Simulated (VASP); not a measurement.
# NaLi3S (Pm-3m) in VASP: settings compared

The runs below take NaLi3S through single point, with PBE, PBEsol.

Everything below comes from runs of VASP 6.6.1. Logs are shortened: lines on timing, memory, paths and dates and some standing lists are left out, and cuts for length are marked.

## (1) The cell of the first run

Symmetry: Pm-3m, No. 221, cubic system. Conventional cell: a = 4.584 Å, b = 4.584 Å, c = 4.584 Å, α = 90.00°, β = 90.00°, γ = 90.00°. Within 3.0 Å of Na (site symmetry m-3m) lie 6 Li at 2.29 Å. Within 3.0 Å of Li (site symmetry 4/mmm) lie 2 Na at 2.29 Å. Within 4.3 Å of S (site symmetry m-3m) lie 12 Li at 3.24 Å and 8 Na at 3.97 Å.

The cell was generated, and may not be a known phase.

## (2) Single point, PBE

File INCAR:

```
ALGO = Normal ; EDIFF = 1E-6
ENCUT = 750 ; GGA = PE
GGA_COMPAT = F ; ISIF = 2
ISMEAR = 0 ; LASPH = T
LCHARG = T ; LELF = T
LREAL = F ; LVHAR = T
LWAVE = F ; NBANDS = 19
NELM = 120 ; PREC = Accurate
SIGMA = 0.1
```

File KPOINTS:

```
k-points
0
Gamma
  4 4 4
```

File POSCAR:

```
NaLi3S
1.0
    4.5837419000      0.0000000000      0.0000000000
    0.0000000000      4.5837419000      0.0000000000
    0.0000000000      0.0000000000      4.5837419000
Na Li S
1 3 1
Direct
    0.5000000000      0.5000000000      0.5000000000
    0.0000000000      0.5000000000      0.5000000000
    0.5000000000      0.0000000000      0.5000000000
    0.5000000000      0.5000000000      0.0000000000
    0.0000000000      0.0000000000      0.0000000000
```

Potentials or basis: VASP PAW PBE potentials, release 64 (Na_pv, Li_sv, S).

On the command line:

```console
> cat potpaw_PBE.64/Na_pv/POTCAR potpaw_PBE.64/Li_sv/POTCAR potpaw_PBE.64/S/POTCAR > POTCAR
> mpirun -np 1 vasp_std > vasp.out
```

OUTCAR:

```text
EDIFF = 1E-6
   ENCUT = 750
   GGA = PE
   ISIF = 2
   ISMEAR = 0
   LASPH = T
   LREAL = F
   NELM = 120
   PREC = Accurate

 ion  position               nearest neighbor table
   1  0.500  0.500  0.500-   2 2.29   3 2.29   4 2.29   4 2.29   3 2.29   2 2.29
   2  0.000  0.500  0.500-   1 2.29   1 2.29
   3  0.500  0.000  0.500-   1 2.29   1 2.29
   4  0.500  0.500  0.000-   1 2.29   1 2.29
   5  0.000  0.000  0.000-

  LATTYP: Found a simple cubic cell.
 ALAT       =     4.5837419000

  Lattice vectors:

 A1 = (   4.5837419000,   0.0000000000,   0.0000000000)
 A2 = (   0.0000000000,   4.5837419000,   0.0000000000)
 A3 = (   0.0000000000,   0.0000000000,   4.5837419000)

Analysis of symmetry for initial positions (statically):
=====================================================================
 Subroutine PRICEL returns:
 Original cell was already a primitive cell.

 Routine SETGRP: Setting up the symmetry group for a
 simple cubic supercell.

 Subroutine GETGRP returns: Found 48 space group operations
 (whereof 48 operations were pure point group operations)
 out of a pool of 48 trial point group operations.

The static configuration has the point symmetry O_h .

Analysis of symmetry for dynamics (positions and initial velocities):
=====================================================================
 Subroutine PRICEL returns:
 Original cell was already a primitive cell.

 Routine SETGRP: Setting up the symmetry group for a
 simple cubic supercell.

 Subroutine GETGRP returns: Found 48 space group operations
 (whereof 48 operations were pure point group operations)
 out of a pool of 48 trial point group operations.

The dynamic configuration has the point symmetry O_h .

 Subroutine INISYM returns: Found 48 space group operations
 (whereof 48 operations are pure point group operations),
 and found     1 'primitive' translations

----------------------------------------------------------------------------------------

                                     Primitive cell

  volume of cell :      96.3076

  direct lattice vectors                    reciprocal lattice vectors
     4.583741900  0.000000000  0.000000000     0.218162371  0.000000000  0.000000000
     0.000000000  4.583741900  0.000000000     0.000000000  0.218162371  0.000000000
     0.000000000  0.000000000  4.583741900     0.000000000  0.000000000  0.218162371

  length of vectors
     4.583741900  4.583741900  4.583741900     0.218162371  0.218162371  0.218162371

  position of ions in fractional coordinates (direct lattice)
     0.500000000  0.500000000  0.500000000
     0.000000000  0.500000000  0.500000000
     0.500000000  0.000000000  0.500000000
     0.500000000  0.500000000  0.000000000
     0.000000000  0.000000000  0.000000000

  ion indices of the primitive-cell ions
   primitive index   ion index
                 1           1
                 2           2
                 3           3
                 4           4
                 5           5

----------------------------------------------------------------------------------------

 KPOINTS: k-points

Automatic generation of k-mesh.
 Grid dimensions read from file:
 generate k-points for:    4    4    4

 Generating k-lattice:

  Cartesian coordinates                     Fractional coordinates (reciprocal lattice)
     0.054540593  0.000000000  0.000000000     0.250000000  0.000000000  0.000000000
     0.000000000  0.054540593  0.000000000     0.000000000  0.250000000  0.000000000
     0.000000000  0.000000000  0.054540593     0.000000000  0.000000000  0.250000000

  Length of vectors
     0.054540593  0.054540593  0.054540593

  Shift w.r.t. Gamma in fractional coordinates (k-lattice)
     0.000000000  0.000000000  0.000000000

 Subroutine IBZKPT returns following result:
 ===========================================

 Found     10 irreducible k-points:

 Following reciprocal coordinates:
            Coordinates               Weight
  0.000000  0.000000  0.000000      1.000000
  0.250000  0.000000  0.000000      6.000000
  0.500000  0.000000  0.000000      3.000000
  0.250000  0.250000  0.000000     12.000000
  0.500000  0.250000  0.000000     12.000000
  0.500000  0.500000  0.000000      3.000000
  0.250000  0.250000  0.250000      8.000000
  0.500000  0.250000  0.250000     12.000000
  0.500000  0.500000  0.250000      6.000000
  0.500000  0.500000  0.500000      1.000000
   k-points           NKPTS =     10   k-points in BZ     NKDIM =     10   number of bands    NBANDS=     19
   number of dos      NEDOS =    301   number of ions     NIONS =      5
   total plane-waves  NPLWV =  74088
   dimension x,y,z NGX =    42 NGY =   42 NGZ =   42
   dimension x,y,z NGXF=    84 NGYF=   84 NGZF=   84
   ions per type =               1   3   1
   NGX,Y,Z   is equivalent  to a cutoff of  15.23, 15.23, 15.23 a.u.
   NGXF,Y,Z  is equivalent  to a cutoff of  30.47, 30.47, 30.47 a.u.
 SYSTEM =  unknown system
   PREC   = accura    normal or accurate (medium, high low for compatibility)
   ISTART =      0    job   : 0-new  1-cont  2-samecut
   ICHARG =      2    charge: 1-file 2-atom 10-const
   ISPIN  =      1    spin polarized calculation?
   LNONCOLLINEAR =      F non collinear calculations
   LSORBIT =      F    spin-orbit coupling
   LASPH  =      T    aspherical Exc in radial PAW
   ENCUT  =  750.0 eV  55.12 Ry    7.42 a.u.  10.24 10.24 10.24*2*pi/ulx,y,z
   NELM   =    120;   NELMIN=  2; NELMDL= -5     # of ELM steps
   EDIFF  = 0.1E-05   stopping-criterion for ELM
   LREAL  =      F    real-space projection
   EDIFFG = 0.1E-04   stopping-criterion for IOM
   NSW    =      0    number of steps for IOM
   IBRION =     -1    ionic relax: 0-MD 1-quasi-New 2-CG
   NFREE  =      0    steps in history (QN), initial steepest desc. (CG)
   ISIF   =      2    stress and relaxation
   ISYM   =      2    0-nonsym 1-usesym 2-fastsym
   POTIM  = 0.5000    time-step for ionic-motion
   TEBEG  =    0.0;   TEEND  =   0.0 temperature during run
   PSTRESS=    0.0 pullay stress
   NELECT =      22.0000    total number of electrons
   NUPDOWN=      -1.0000    fix difference up-down
   EMIN   =  10.00;   EMAX   =-10.00  energy-range for DOS
   EFERMI =   0.00;   METHOD = LEGACY
   ISMEAR =     0;   SIGMA  =   0.10  broadening in eV -4-tet -1-fermi 0-gaus
   EFERMI_NEDOS =   21; number of points for ismear=-14 and -15
   IALGO  =     38    algorithm
   IMIX   =      4    mixing-type and parameters
     AMIX     =   0.40;   BMIX     =  1.00
     AMIX_MAG =   1.60;   BMIX_MAG =  1.00
  volume/ion in A,a.u.               =      19.26       129.98
  Fermi-wavevector in a.u.,A,eV,Ry     =   1.000758  1.891158 13.626450  1.001516
  Thomas-Fermi vector in A             =   2.133135
   LORBIT       =      0    0 simple, 1 ext, 2 COOP (PROOUT), +10 PAW based schemes
   GGA     = PE    functional components
   LHFCALC =     F    Hartree Fock is set to
   AEXX    =    0.0000 exact exchange contribution
   IVDW    =     0    specifies the selected vdW correction
   LEPSILON=     F    determine dielectric tensor
   LRPA    =     F    only Hartree local field effects (RPA)
 non-spin polarized calculation
 Gauss-broadening in eV      SIGMA  =   0.10
  energy-cutoff  :      750.00
  volume of cell :       96.31
 maximum number of plane-waves:      4632
 NGX is ok and might be reduce to    42

 number of electron      22.0000000 magnetization

 Free energy of the ion-electron system (eV)
  ---------------------------------------------------
  ext. energy  EPLUGINS =         0.00000000
  ---------------------------------------------------
  free energy    TOTEN  =        -9.77953649 eV

  energy without entropy =       -9.77953621  energy(sigma->0) =       -9.77953635

 E-fermi :   2.4486     XC(G=0):  -7.9147

 val. band max:        2.1346194636   @ k =   0.5000   0.0000   0.0000
 cond. band min:       2.7626652606   @ k =   0.5000   0.0000   0.0000
 fundamental gap:      0.6280457970
 Fermi energy:         2.4486423593

 k-point     1 :       0.0000    0.0000    0.0000
  band No.  band energies     occupation
      1     -45.5272      2.00000
      2     -45.5186      2.00000
      3     -45.5186      2.00000
      4     -23.7151      2.00000
      5     -23.7151      2.00000
      6     -23.7151      2.00000
[... 11 lines left out ...]
     18       9.1771      0.00000
     19       9.1772      0.00000

 k-point     2 :       0.2500    0.0000    0.0000
  band No.  band energies     occupation
      1     -45.5262      2.00000
      2     -45.5199      2.00000
      3     -45.5186      2.00000
      4     -23.7150      2.00000
      5     -23.7150      2.00000
      6     -23.7117      2.00000
[... 11 lines left out ...]
     18       7.7869      0.00000
     19       8.7468      0.00000

 k-point     3 :       0.5000    0.0000    0.0000
  band No.  band energies     occupation
      1     -45.5243      2.00000
      2     -45.5221      2.00000
      3     -45.5186      2.00000
      4     -23.7148      2.00000
      5     -23.7148      2.00000
      6     -23.7083      2.00000
[... 11 lines left out ...]
     18       8.4022      0.00000
     19       8.6968      0.00000

 k-point     4 :       0.2500    0.2500    0.0000
  band No.  band energies     occupation
      1     -45.5253      2.00000
      2     -45.5204      2.00000
      3     -45.5194      2.00000
      4     -23.7148      2.00000
      5     -23.7116      2.00000
      6     -23.7116      2.00000
[... 99 lines left out ...]
     18       9.3970      0.00000
     19       9.5873      0.00000

 k-point     9 :       0.5000    0.5000    0.2500
  band No.  band energies     occupation
      1     -45.5221      2.00000
      2     -45.5221      2.00000
      3     -45.5218      2.00000
      4     -23.7112      2.00000
      5     -23.7079      2.00000
      6     -23.7079      2.00000
[... 11 lines left out ...]
     18       9.5870      0.00000
     19      10.3446      0.00000

 k-point    10 :       0.5000    0.5000    0.5000
  band No.  band energies     occupation
      1     -45.5221      2.00000
      2     -45.5221      2.00000
      3     -45.5221      2.00000
      4     -23.7078      2.00000
      5     -23.7078      2.00000
      6     -23.7078      2.00000
[... 11 lines left out ...]
     18      10.4939      0.00000
     19      10.4939      0.00000

------------------------ aborting loop because EDIFF is reached ----------------------------------------

  FORCE on cell =-STRESS in cart. coord.  units (eV):
  Direction    XX          YY          ZZ          XY          YZ          ZX
  --------------------------------------------------------------------------------------
  -------------------------------------------------------------------------------------
  Total        1.8177726      1.8177726      1.8177726      0.0000000      0.0000000      0.0000000
  in kB       30.2405482     30.2405482     30.2405482      0.0000000      0.0000000      0.0000000
  external PRESSURE =      30.2405482 kB  Pullay stress =       0.0000000 kB

 VOLUME and BASIS-vectors are now :
 -----------------------------------------------------------------------------
  energy-cutoff  :      750.00
  volume of cell :       96.31
      direct lattice vectors                 reciprocal lattice vectors
     4.583741900  0.000000000  0.000000000     0.218162371  0.000000000  0.000000000
     0.000000000  4.583741900  0.000000000     0.000000000  0.218162371  0.000000000
     0.000000000  0.000000000  4.583741900     0.000000000  0.000000000  0.218162371

 POSITION                                       TOTAL-FORCE (eV/Angst)
 -----------------------------------------------------------------------------------
      2.29187      2.29187      2.29187         0.000000      0.000000      0.000000
      0.00000      2.29187      2.29187         0.000000      0.000000      0.000000
      2.29187      0.00000      2.29187         0.000000      0.000000      0.000000
      2.29187      2.29187      0.00000         0.000000      0.000000      0.000000
      0.00000      0.00000      0.00000         0.000000      0.000000      0.000000
 -----------------------------------------------------------------------------------
    total drift:                                0.000000     -0.000000     -0.000000

  FREE ENERGIE OF THE ION-ELECTRON SYSTEM (eV)
  ---------------------------------------------------
  free  energy   TOTEN  =        -9.7795364904 eV

  energy  without entropy=       -9.7795362145  energy(sigma->0) =       -9.77953635
```

Wall time 26 s (1 thread of Intel Xeon 8481C, shared host); peak memory 0.26 GiB.

Results:

- Free energy: -9.7795 eV
- Pressure: 3.0 GPa
- Band gap on the k mesh: 0.63 eV

Caveat: the cell stands under pressure. A k mesh can miss the band edges.

## (3) Single point, PBEsol

This run uses another cell than the first one, of 22.94 Å³/atom.

File INCAR:

```
SYSTEM = NaLi3S
PREC     = Accurate       ! precision mode
ENCUT    = 750            ! plane-wave cutoff, eV
EDIFF    = 1E-6           ! SCF threshold, eV
ISMEAR   = 1              ! smearing method
SIGMA    = 0.02           ! smearing width, eV
LREAL    = .False.        ! projectors in reciprocal space
LASPH    = .True.         ! aspherical terms in the spheres
NELM     = 120            ! most SCF steps
ALGO     = Normal         ! electronic algorithm
ISIF     = 2              ! what is computed and relaxed
LWAVE    = .False.        ! write WAVECAR
LCHARG   = .False.        ! write CHGCAR
GGA      = PS             ! functional
NBANDS   = 19             ! bands
GGA_COMPAT= .False.
```

File KPOINTS:

```
Automatic mesh
0
Gamma
  8 8 8
  0 0 0
```

POSCAR, as its differences from that of step 2:

```diff
@@ -2,5 +2,5 @@
 1.0
-    4.5837419000      0.0000000000      0.0000000000
-    0.0000000000      4.5837419000      0.0000000000
-    0.0000000000      0.0000000000      4.5837419000
+    4.8587277013      0.0000000000      0.0000000000
+    0.0000000000      4.8587277013      0.0000000000
+    0.0000000000      0.0000000000      4.8587277013
 Na Li S
```

Potentials or basis: VASP PAW PBE potentials, release 64 (Na_pv, Li_sv, S).

On the command line:

```console
> cat potpaw_PBE.64/Na_pv/POTCAR potpaw_PBE.64/Li_sv/POTCAR potpaw_PBE.64/S/POTCAR > POTCAR
> mpirun -np 1 vasp_std > vasp.out
```

Run time: 2 min. Hardware: 1 thread of Intel Xeon 8481C, shared host; peak memory 0.38 GiB.

The run converged. Its results:

| Property | Result |
| --- | --- |
| Free energy | -10.4357 eV |
| Pressure | -0.5 GPa |
| Band gap on the k mesh | 0.10 eV |

Levels at points of the mesh, in eV from the valence-band top:
```tsv
k point	band 9	band 10	band 11	band 12	band 13	band 14
(0.00, 0.00, 0.00)	-1.85	-1.85	-1.85	2.41	2.41	2.41
(0.50, 0.00, 0.00)	-1.57	-1.57	-0.19	0.28	1.86	1.86
(0.50, 0.50, 0.00)	-2.70	-1.38	-1.38	1.40	2.42	2.42
(0.50, 0.50, 0.50)	-2.46	-2.46	-0.85	1.17	1.17	1.17
```

Caveat: the PAW data sets were made with another functional, which shifts forces and pressure a little.
